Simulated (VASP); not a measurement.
# ZrS (Fmmm) in VASP: further runs

ZrS is run at these levels: PBEsol; tasks: single point.

Program: VASP 6.6.1. These are calculated values, not measurements. Logs are shortened: lines on timing, memory, paths and dates and some standing lists are left out, and cuts for length are marked.

## 1. The cell of the first run

It takes space group Fmmm (No. 69, orthorhombic). Conventional cell: a = 4.779 Å, b = 5.193 Å, c = 5.528 Å, α = 90.00°, β = 90.00°, γ = 90.00°. Within 3.2 Å of Zr (site symmetry mmm) lie 6 S at 2.39 to 2.76 Å. S (site symmetry mmm) has 6 Zr at 2.39 to 2.76 Å within 3.2 Å.

## 2. Single point, PBEsol

The input, INCAR:

```
  ALGO = Normal
  EDIFF = 1E-6
  ENCUT = 520
  GGA = PS
  ISIF = 2
  ISMEAR = 0
  LASPH = T
  LCHARG = F
  LREAL = F
  LWAVE = F
  NBANDS = 16
  NELM = 80
  PREC = Accurate
  SIGMA = 0.15
```

The input, KPOINTS:

```
k-points
0
Gamma
  16 16 16
```

The input, POSCAR:

```
ZrS
1.0
    0.0000000000      2.5962935668      2.7642130512
    2.3896234321      0.0000000000      2.7642130512
    2.3896234321      2.5962935668      0.0000000000
Zr S
1 1
Direct
    0.0000000000      0.0000000000      0.0000000000
    0.5000000000      0.5000000000      0.5000000000
```

Potentials or basis: VASP PAW PBE potentials, release 64 (Zr_sv, S).

Run with:

```sh
> cat potpaw_PBE.64/Zr_sv/POTCAR potpaw_PBE.64/S/POTCAR > POTCAR
> mpirun -np 1 vasp_std > vasp.out
```

OUTCAR:

```text
EDIFF = 1E-6
   ENCUT = 520
   GGA = PS
   ISIF = 2
   ISMEAR = 0
   LASPH = T
   LREAL = F
   NELM = 80
   PREC = Accurate

 ion  position               nearest neighbor table
   1  0.000  0.000  0.000-   2 2.39   2 2.39   2 2.60   2 2.60   2 2.76   2 2.76
   2  0.500  0.500  0.500-   1 2.39   1 2.39   1 2.60   1 2.60   1 2.76   1 2.76

  LATTYP: Found a face centered orthorhombic cell.
 ALAT       =     4.7792468642
 B/A-ratio  =     1.0864864865
 C/A-ratio  =     1.1567567568

  Lattice vectors:

 A1 = (   0.0000000000,   2.5962935668,   2.7642130512)
 A2 = (   2.3896234321,   0.0000000000,   2.7642130512)
 A3 = (   2.3896234321,   2.5962935668,   0.0000000000)

Analysis of symmetry for initial positions (statically):
=====================================================================
 Subroutine PRICEL returns:
 Original cell was already a primitive cell.

 Routine SETGRP: Setting up the symmetry group for a
 face centered orthorhombic supercell.

 Subroutine GETGRP returns: Found  8 space group operations
 (whereof  8 operations were pure point group operations)
 out of a pool of  8 trial point group operations.

The static configuration has the point symmetry D_2h.

Analysis of symmetry for dynamics (positions and initial velocities):
=====================================================================
 Subroutine PRICEL returns:
 Original cell was already a primitive cell.

 Routine SETGRP: Setting up the symmetry group for a
 face centered orthorhombic supercell.

 Subroutine GETGRP returns: Found  8 space group operations
 (whereof  8 operations were pure point group operations)
 out of a pool of  8 trial point group operations.

The dynamic configuration has the point symmetry D_2h.

 Subroutine INISYM returns: Found  8 space group operations
 (whereof  8 operations are pure point group operations),
 and found     1 'primitive' translations

----------------------------------------------------------------------------------------

                                     Primitive cell

  volume of cell :      34.2993

  direct lattice vectors                    reciprocal lattice vectors
     0.000000000  2.596293567  2.764213051    -0.209237988  0.192582228  0.180883308
     2.389623432  0.000000000  2.764213051     0.209237988 -0.192582228  0.180883308
     2.389623432  2.596293567  0.000000000     0.209237988  0.192582228 -0.180883308

  length of vectors
     3.792309860  3.653925826  3.528603184     0.337027034  0.337027034  0.337027034

  position of ions in fractional coordinates (direct lattice)
     0.000000000  0.000000000  0.000000000
     0.500000000  0.500000000  0.500000000

  ion indices of the primitive-cell ions
   primitive index   ion index
                 1           1
                 2           2

----------------------------------------------------------------------------------------

 KPOINTS: k-points

Automatic generation of k-mesh.
 Grid dimensions read from file:
 generate k-points for:   16   16   16

 Generating k-lattice:

  Cartesian coordinates                     Fractional coordinates (reciprocal lattice)
    -0.013077374  0.012036389  0.011305207     0.062500000  0.000000000  0.000000000
     0.013077374 -0.012036389  0.011305207     0.000000000  0.062500000  0.000000000
     0.013077374  0.012036389 -0.011305207    -0.000000000 -0.000000000  0.062500000

  Length of vectors
     0.021064190  0.021064190  0.021064190

  Shift w.r.t. Gamma in fractional coordinates (k-lattice)
     0.000000000  0.000000000  0.000000000

 Subroutine IBZKPT returns following result:
 ===========================================

 Found    621 irreducible k-points:

 Following reciprocal coordinates:
            Coordinates               Weight
  0.000000  0.000000  0.000000      1.000000
  0.062500  0.000000 -0.000000      8.000000
  0.125000  0.000000 -0.000000      8.000000
  0.187500  0.000000  0.000000      8.000000
  0.250000  0.000000 -0.000000      8.000000
  0.312500  0.000000 -0.000000      8.000000
[... 16 lines left out ...]
 -0.125000  0.062500  0.000000      8.000000
 -0.062500  0.062500  0.000000      4.000000
 [... further k-points ...]
   k-points           NKPTS =    621   k-points in BZ     NKDIM =    621   number of bands    NBANDS=     16
   number of dos      NEDOS =    301   number of ions     NIONS =      2
   total plane-waves  NPLWV =  21952
   dimension x,y,z NGX =    28 NGY =   28 NGZ =   28
   dimension x,y,z NGXF=    56 NGYF=   56 NGZF=   56
   ions per type =               1   1
   NGX,Y,Z   is equivalent  to a cutoff of  12.27, 12.74, 13.19 a.u.
   NGXF,Y,Z  is equivalent  to a cutoff of  24.55, 25.48, 26.38 a.u.
 SYSTEM =  unknown system
   PREC   = accura    normal or accurate (medium, high low for compatibility)
   ISTART =      0    job   : 0-new  1-cont  2-samecut
   ICHARG =      2    charge: 1-file 2-atom 10-const
   ISPIN  =      1    spin polarized calculation?
   LNONCOLLINEAR =      F non collinear calculations
   LSORBIT =      F    spin-orbit coupling
   LASPH  =      T    aspherical Exc in radial PAW
   ENCUT  =  520.0 eV  38.22 Ry    6.18 a.u.   7.05  6.79  6.56*2*pi/ulx,y,z
   NELM   =     80;   NELMIN=  2; NELMDL= -5     # of ELM steps
   EDIFF  = 0.1E-05   stopping-criterion for ELM
   LREAL  =      F    real-space projection
   EDIFFG = 0.1E-04   stopping-criterion for IOM
   NSW    =      0    number of steps for IOM
   IBRION =     -1    ionic relax: 0-MD 1-quasi-New 2-CG
   NFREE  =      0    steps in history (QN), initial steepest desc. (CG)
   ISIF   =      2    stress and relaxation
   ISYM   =      2    0-nonsym 1-usesym 2-fastsym
   POTIM  = 0.5000    time-step for ionic-motion
   TEBEG  =    0.0;   TEEND  =   0.0 temperature during run
   PSTRESS=    0.0 pullay stress
   NELECT =      18.0000    total number of electrons
   NUPDOWN=      -1.0000    fix difference up-down
   EMIN   =  10.00;   EMAX   =-10.00  energy-range for DOS
   EFERMI =   0.00;   METHOD = LEGACY
   ISMEAR =     0;   SIGMA  =   0.15  broadening in eV -4-tet -1-fermi 0-gaus
   EFERMI_NEDOS =   21; number of points for ismear=-14 and -15
   IALGO  =     38    algorithm
   IMIX   =      4    mixing-type and parameters
     AMIX     =   0.40;   BMIX     =  1.00
     AMIX_MAG =   1.60;   BMIX_MAG =  1.00
  volume/ion in A,a.u.               =      17.15       115.73
  Fermi-wavevector in a.u.,A,eV,Ry     =   1.320497  2.495377 23.724645  1.743712
  Thomas-Fermi vector in A             =   2.450319
   LORBIT       =      0    0 simple, 1 ext, 2 COOP (PROOUT), +10 PAW based schemes
   GGA     = PS    functional components
   LHFCALC =     F    Hartree Fock is set to
   AEXX    =    0.0000 exact exchange contribution
   IVDW    =     0    specifies the selected vdW correction
   LEPSILON=     F    determine dielectric tensor
   LRPA    =     F    only Hartree local field effects (RPA)
 non-spin polarized calculation
 Gauss-broadening in eV      SIGMA  =   0.15
  energy-cutoff  :      520.00
  volume of cell :       34.30
 maximum number of plane-waves:       946
   NGX = 15   NGY = 13   NGZ = 13

 number of electron      17.9999999 magnetization

 Free energy of the ion-electron system (eV)
  ---------------------------------------------------
  ext. energy  EPLUGINS =         0.00000000
  ---------------------------------------------------
  free energy    TOTEN  =       -16.13768482 eV

  energy without entropy =      -16.12314222  energy(sigma->0) =      -16.13041352

 E-fermi :  11.1880     XC(G=0): -11.6905

 val. band max:       11.1870256437   @ k =   0.1875   0.5000   0.0625
 cond. band min:      11.1887132366   @ k =  -0.1875   0.1250   0.0625
 fundamental gap:      0.0016875929
 Fermi energy:        11.1880145265

 k-point     1 :       0.0000    0.0000    0.0000
  band No.  band energies     occupation
      1     -38.4598      2.00000
      2     -16.5697      2.00000
      3     -16.4537      2.00000
      4     -16.4300      2.00000
      5      -4.8460      2.00000
      6       7.5438      2.00000
[... 8 lines left out ...]
     15      18.5272      0.00000
     16      23.0763      0.00000

 k-point     2 :       0.0625    0.0000   -0.0000
  band No.  band energies     occupation
      1     -38.4584      2.00000
      2     -16.5794      2.00000
      3     -16.4609      2.00000
      4     -16.4348      2.00000
      5      -4.7860      2.00000
      6       7.2601      2.00000
[... 8 lines left out ...]
     15      18.7090      0.00000
     16      22.8198      0.00000

 k-point     3 :       0.1250    0.0000   -0.0000
  band No.  band energies     occupation
      1     -38.4544      2.00000
      2     -16.6141      2.00000
      3     -16.4772      2.00000
      4     -16.4452      2.00000
      5      -4.6119      2.00000
      6       6.5765      2.00000
[... 8 lines left out ...]
     15      19.1681      0.00000
     16      22.1664      0.00000

 k-point     4 :       0.1875    0.0000    0.0000
  band No.  band energies     occupation
      1     -38.4485      2.00000
      2     -16.6784      2.00000
      3     -16.4903      2.00000
      4     -16.4583      2.00000
      5      -4.3412      2.00000
      6       5.7514      2.00000
[... 8 lines left out ...]
     15      19.5005      0.00000
     16      21.6828      0.00000
[... 324 lines left out ...]
 k-point    22 :      -0.1875    0.0625    0.0000
  band No.  band energies     occupation
      1     -38.4441      2.00000
      2     -16.7368      2.00000
      3     -16.4896      2.00000
      4     -16.4647      2.00000
      5      -4.1205      2.00000
      6       5.2621      2.00000
[... 8 lines left out ...]
     15      19.4471      0.00000
     16      21.4829      0.00000

 k-point    23 :      -0.1250    0.0625    0.0000
  band No.  band energies     occupation
      1     -38.4507      2.00000
      2     -16.6616      2.00000
      3     -16.4829      2.00000
      4     -16.4493      2.00000
      5      -4.4294      2.00000
      6       6.0591      2.00000
[... 8 lines left out ...]
     15      19.4243      0.00000
     16      22.1340      0.00000

 k-point    24 :      -0.0625    0.0625    0.0000
  band No.  band energies     occupation
      1     -38.4556      2.00000
      2     -16.6070      2.00000
      3     -16.4724      2.00000
      4     -16.4380      2.00000
      5      -4.6591      2.00000
      6       6.7831      2.00000
[... 8 lines left out ...]
     15      19.0134      0.00000
     16      22.5311      0.00000

 [... further k-points ...]
[... 5 lines left out ...]
  --------------------------------------------------------------------------------------
  -------------------------------------------------------------------------------------
  Total        7.9532182     -0.3419183     -2.6804011     -0.0000000      0.0000000      0.0000000
  in kB      371.5084565    -15.9715902   -125.2061314     -0.0000000      0.0000000      0.0000000
  external PRESSURE =      76.7769117 kB  Pullay stress =       0.0000000 kB

 VOLUME and BASIS-vectors are now :
 -----------------------------------------------------------------------------
  energy-cutoff  :      520.00
  volume of cell :       34.30
      direct lattice vectors                 reciprocal lattice vectors
     0.000000000  2.596293567  2.764213051    -0.209237988  0.192582228  0.180883308
     2.389623432  0.000000000  2.764213051     0.209237988 -0.192582228  0.180883308
     2.389623432  2.596293567  0.000000000     0.209237988  0.192582228 -0.180883308

 POSITION                                       TOTAL-FORCE (eV/Angst)
 -----------------------------------------------------------------------------------
      0.00000      0.00000      0.00000         0.000000      0.000000      0.000000
      2.38962      2.59629      2.76421         0.000000     -0.000000     -0.000000
 -----------------------------------------------------------------------------------
    total drift:                               -0.000000      0.000000      0.000000

  FREE ENERGIE OF THE ION-ELECTRON SYSTEM (eV)
  ---------------------------------------------------
  free  energy   TOTEN  =       -16.1376848230 eV

  energy  without entropy=      -16.1231422192  energy(sigma->0) =      -16.13041352
```

It took 7.6 min on 1 thread of Intel Xeon Platinum 8259CL at 2.50GHz (Skylake/Cascade Lake), shared host; peak memory 0.43 GiB.

Results:

| Property | Result |
| --- | --- |
| Free energy | -16.1377 eV |
| Pressure | 7.7 GPa |
| Band gap on the k mesh | zero (bands 9 and 10 overlap by 3.00 eV) |

Caveat: the cell differs from its parent crystal (strain +e along x and -e along y -0.0400, strain +e along z and -e/2 along x and y +0.0700); the stress differs along the axes, from -13 to 37 GPa; the PAW data sets were made with another functional, which shifts forces and pressure a little.

## 3. Single point, PBEsol

The input, INCAR:

```
SYSTEM = ZrS
  PREC = Accurate
  ENCUT = 520
  EDIFF = 1E-6
  ISMEAR = 0
  SIGMA = 0.15
  LREAL = .False.
  LASPH = .True.
  NELM = 60
  ALGO = Normal
  ISIF = 2
  LWAVE = .False.
  LCHARG = .False.
  GGA = PS
  NBANDS = 16
```

The input, KPOINTS:

```
Automatic mesh
0
Gamma
  16 16 16
  0 0 0
```

The input, POSCAR:

```
ZrS
1.0
    0.0000000000      2.5273174094      2.7642130512
    2.4585995896      0.0000000000      2.7642130512
    2.4585995896      2.5273174094      0.0000000000
Zr S
1 1
Direct
    0.0000000000      0.0000000000      0.0000000000
    0.5000000000      0.5000000000      0.5000000000
```

Potentials or basis: VASP PAW PBE potentials, release 64 (Zr_sv, S).

Run with:

```sh
> cat potpaw_PBE.64/Zr_sv/POTCAR potpaw_PBE.64/S/POTCAR > POTCAR
> mpirun -np 1 vasp_std > vasp.out
```

OUTCAR:

```text
SYSTEM = ZrS
   PREC = Accurate
   ENCUT = 520
   EDIFF = 1E-6
   ISMEAR = 0
   LREAL = .False.
   LASPH = .True.
   NELM = 60
   ISIF = 2
   GGA = PS

 ion  position               nearest neighbor table
   1  0.000  0.000  0.000-   2 2.46   2 2.46   2 2.53   2 2.53   2 2.76   2 2.76
   2  0.500  0.500  0.500-   1 2.46   1 2.46   1 2.53   1 2.53   1 2.76   1 2.76

  LATTYP: Found a face centered orthorhombic cell.
 ALAT       =     4.9171991792
 B/A-ratio  =     1.0279499842
 C/A-ratio  =     1.1243038773

  Lattice vectors:

 A1 = (   0.0000000000,   2.5273174094,   2.7642130512)
[... 628 lines left out ...]
      6       6.8322      2.00000
[... 8 lines left out ...]
     15      18.9654      0.00000
     16      22.7008      0.00000

 [... further k-points ...]
[... 5 lines left out ...]
  --------------------------------------------------------------------------------------
  -------------------------------------------------------------------------------------
  Total        4.3141233      1.6749974     -2.7056307      0.0000000      0.0000000      0.0000000
  in kB      201.2120720     78.1224062   -126.1914686      0.0000000      0.0000000      0.0000000
  external PRESSURE =      51.0476699 kB  Pullay stress =       0.0000000 kB

 VOLUME and BASIS-vectors are now :
 -----------------------------------------------------------------------------
  energy-cutoff  :      520.00
  volume of cell :       34.35
      direct lattice vectors                 reciprocal lattice vectors
     0.000000000  2.527317409  2.764213051    -0.203367804  0.197838229  0.180883308
     2.458599590  0.000000000  2.764213051     0.203367804 -0.197838229  0.180883308
     2.458599590  2.527317409  0.000000000     0.203367804  0.197838229 -0.180883308

 POSITION                                       TOTAL-FORCE (eV/Angst)
 -----------------------------------------------------------------------------------
      0.00000      0.00000      0.00000        -0.000000     -0.000000      0.000000
      2.45860      2.52732      2.76421         0.000000      0.000000     -0.000000
 -----------------------------------------------------------------------------------
    total drift:                                0.000000      0.000000      0.000000

  FREE ENERGIE OF THE ION-ELECTRON SYSTEM (eV)
  ---------------------------------------------------
  free  energy   TOTEN  =       -16.2940093691 eV

  energy  without entropy=      -16.2794675914  energy(sigma->0) =      -16.28673848
```

OSZICAR:

```text
N       E                     dE             d eps       ncg     rms          rms(c)
DAV:   1     0.122629357902E+03    0.12263E+03   -0.96633E+03 19896   0.111E+03
DAV:   2    -0.119830680745E+02   -0.13461E+03   -0.12940E+03 25800   0.283E+02
DAV:   3    -0.170972119404E+02   -0.51141E+01   -0.50755E+01 31264   0.492E+01
DAV:   4    -0.171913675559E+02   -0.94156E-01   -0.94128E-01 24984   0.598E+00
DAV:   5    -0.171929840999E+02   -0.16165E-02   -0.16165E-02 29800   0.638E-01    0.183E+01
DAV:   6    -0.163377725039E+02    0.85521E+00   -0.17951E+00 24448   0.957E+00    0.846E+00
DAV:   7    -0.162997648710E+02    0.38008E-01   -0.21625E-01 29024   0.301E+00    0.315E+00
DAV:   8    -0.162946171458E+02    0.51477E-02   -0.29735E-02 23344   0.119E+00    0.346E-01
DAV:   9    -0.162940805589E+02    0.53659E-03   -0.37991E-03 24544   0.397E-01    0.144E-01
DAV:  10    -0.162940190105E+02    0.61548E-04   -0.42906E-04 24472   0.201E-01    0.534E-02
DAV:  11    -0.162940095220E+02    0.94885E-05   -0.46418E-05 25800   0.459E-02    0.353E-02
DAV:  12    -0.162940093691E+02    0.15295E-06   -0.19373E-06 22904   0.996E-03
   1 F= -.16294009E+02 E0= -.16286738E+02  d E =-.145418E-01
```

stdout:

```text
POSCAR found type information on POSCAR ZrS
 POSCAR found :  2 types and       2 ions
 scaLAPACK will be used
 -----------------------------------------------------------------------------
|                                                                             |
|                                                                             |
|     You enforced a specific xc type in the INCAR file but a different       |
|     I HOPE YOU KNOW WHAT YOU ARE DOING!                                     |
|                                                                             |
 -----------------------------------------------------------------------------

 LDA part: xc-table for (Slater+PW92), standard interpolation
 POSCAR, INCAR and KPOINTS ok, starting setup
 FFT: planning ... GRIDC
 FFT: planning ... GRID_SOFT
 FFT: planning ... GRID
 WAVECAR not read
 entering main loop
```

It took 6.2 min on 1 thread of Intel Xeon Platinum 8259CL at 2.50GHz (Skylake/Cascade Lake), shared host; peak memory 0.43 GiB.

Results:

- Free energy: -16.2940 eV
- Pressure: 5.1 GPa
- Band gap on the k mesh: zero (bands 9 and 10 overlap by 2.82 eV)

Levels at points of the mesh, in eV from the Fermi level:
```
           k point  band 7  band 8  band 9  band 10  band 11  band 12
(0.00, 0.00, 0.00)   -3.42   -3.28   -2.17    -1.28    -1.17    -0.87
(0.50, 0.00, 0.00)   -6.23   -6.17    1.52     1.88     1.89     2.17
(0.50, 0.50, 0.00)   -4.14   -4.04   -3.74     0.26     2.53     2.59
(0.50, 0.00, 0.50)   -4.52   -4.40   -3.59     0.51     2.00     3.01
(0.00, 0.50, 0.50)   -4.63   -4.62   -3.61     0.75     2.01     2.92
```

Caveat: the cell differs from its parent crystal (strain +e along x and -e along y -0.0133, strain +e along z and -e/2 along x and y +0.0700); the stress differs along the axes, from -13 to 20 GPa; the PAW data sets were made with another functional, which shifts forces and pressure a little.

(Part 1 of 2 ends here.)
